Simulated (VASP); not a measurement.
Set up this calculation in VASP 6.6.1, as the native input.

```yaml
Task: electric field gradients
Functional: PBE
Potentials_or_basis: VASP PAW PBE potentials, release 64 (Mo_sv)
Cutoff: 520 eV
k_mesh: 18 × 18 × 18
Occupations: fermi-dirac, width 0.05 eV
Spin: no spin polarisation
Dipole_correction: no
Further_INCAR_settings: ALGO = Normal; EDIFF = 1e-08; NBANDS = 13
```

The structure of Mo lies in POSCAR:

```
Mo
1.0
    0.0000000000      2.0143006544      2.0143006544
    2.0143006544      0.0000000000      2.0143006544
    2.0143006544      2.0143006544      0.0000000000
Mo
1
Direct
    0.0000000000      0.0000000000      0.0000000000
```

This cell differs from its parent crystal: volume scaled by 1.02.

These files were run (other wordings do the same):

INCAR

```
PREC = Accurate
ENCUT = 520
EDIFF = 1E-8
ISMEAR = -1
SIGMA = 0.05
LREAL = False
LASPH = True
NELM = 100
ALGO = Normal
ISIF = 2
LWAVE = False
LCHARG = False
GGA = PE
LEFG = True
NBANDS = 13
```

KPOINTS

```
regular mesh
0
Gamma
  18 18 18
```

Potentials or basis: VASP PAW PBE potentials, release 64 (Mo_sv).

Launch:

```sh
$ cat potpaw_PBE.64/Mo_sv/POTCAR > POTCAR
$ mpirun -np 1 vasp_std > vasp.out
```

Results of the run:

The pressure is -4.1 GPa and the band gap on the k mesh is zero (band 7 reaches 15.35 eV, above the bottom of band 8 at 10.80 eV).

Caveat: without QUAD_EFG the Cq values of the log hold for a quadrupole moment of 1 mb, not for the nuclei.

It took 120 s on 1 thread of AMD EPYC 7R13, on a shared host, peak memory 0.14 GiB.
